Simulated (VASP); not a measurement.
Set up this calculation in VASP 6.6.1, as the native input.

```
Task                   : single point
Functional             : PBE
Potentials or basis    : VASP PAW PBE potentials, release 64 (Be, Zn, O)
Cutoff                 : 600 eV
k mesh                 : 6 × 4 × 2
Occupations            : gaussian, width 0.1 eV
Spin                   : no spin polarisation
Dipole correction      : no
Further INCAR settings : ALGO = Normal; EDIFF = 1e-06; NBANDS = 61
```

The structure of BeZn5O6 lies in POSCAR:

```
BeZn5O6
1.0
    2.9499992165      0.0000000000      0.0000000000
    0.0000000000      4.2930537900      0.0000000000
    0.0000000000      0.0000000000      9.0423622807
Be Zn O
1 5 6
Direct
    0.0000000000      0.0000000000      0.0000000000
    0.0000000000      0.0000000000      0.6746606012
    0.5000000000      0.5000000000      0.8412691245
    0.5000000000      0.5000000000      0.1587308755
    0.0000000000      0.0000000000      0.3253393988
    0.5000000000      0.5000000000      0.5000000000
    0.0000000000      0.5000000000      0.6695978731
    0.5000000000      0.0000000000      0.8584945508
    0.0000000000      0.5000000000      0.0000000000
    0.5000000000      0.0000000000      0.1415054492
    0.0000000000      0.5000000000      0.3304021269
    0.5000000000      0.0000000000      0.5000000000
```

The input as run:

INCAR

```
  PREC = Accurate
  ENCUT = 600
  EDIFF = 1E-6
  ISMEAR = 0
  SIGMA = 0.1
  LREAL = False
  LASPH = True
  NELM = 120
  ALGO = Normal
  ISIF = 2
  LWAVE = False
  LCHARG = False
  GGA = PE
  NBANDS = 61
  GGA_COMPAT = False
```

KPOINTS

```
Automatic mesh
0
Gamma
  6 4 2
```

Potentials or basis: VASP PAW PBE potentials, release 64 (Be, Zn, O).

The run is started by

```sh
$ cat potpaw_PBE.64/Be/POTCAR potpaw_PBE.64/Zn/POTCAR potpaw_PBE.64/O/POTCAR > POTCAR
$ mpirun -np 1 vasp_std > vasp.out
```

It gave:

```yaml
Pressure: 0.7 GPa
Largest_force: 0.031 eV/Å
Band_gap_on_the_k_mesh: 0.90 eV (least direct gap 1.09 eV)
```

Wall time 4.9 min on 1 thread of Oxide Virtual Turin-like Processor (shared host), peak memory 0.28 GiB.
